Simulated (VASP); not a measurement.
AcN, 4 atoms in the cell. Symmetry: P6_3/mmc, No. 194, hexagonal system. Conventional cell: a = 3.727 Å, b = 3.727 Å, c = 6.536 Å, α = 90.00°, β = 90.00°, γ = 120.00°. Ac (site symmetry -3m) has 6 N at 2.70 Å and 8 Ac at 3.27 to 3.73 Å within 3.8 Å. N (site symmetry -6m2) has 6 Ac at 2.70 Å and 12 N at 3.73 to 3.91 Å within 4.0 Å. 

| Item | Value |
| --- | --- |
| Program | VASP 6.6.1 |
| Task | single point |
| Functional | LDA |
| Potentials or basis | VASP PAW LDA potentials, release 64 (Ac, N) |
| Cutoff | 520 eV |
| k mesh | 10 × 10 × 6 |
| Occupations | gaussian, width 0.05 eV |
| Spin | no spin polarisation |
| Dipole correction | no |
| Further INCAR settings | ALGO = Normal; EDIFF = 1e-07; NBANDS = 24 |

Potentials or basis: VASP PAW LDA potentials, release 64 (Ac, N).

Command:

```sh
$ cat potpaw_LDA.64/Ac/POTCAR potpaw_LDA.64/N/POTCAR > POTCAR
$ mpirun -np 1 vasp_std > vasp.out
```

Hardware: 1 thread of Intel(R) Xeon(R) Platinum 8488C (Sapphire Rapids) (shared host).

Q: Estimate the wall time of this run.

A: Wall time 110 s on 1 thread of Intel(R) Xeon(R) Platinum 8488C (Sapphire Rapids), on a shared host, peak memory 0.24 GiB. Counts: scf iterations 17, k points 56.
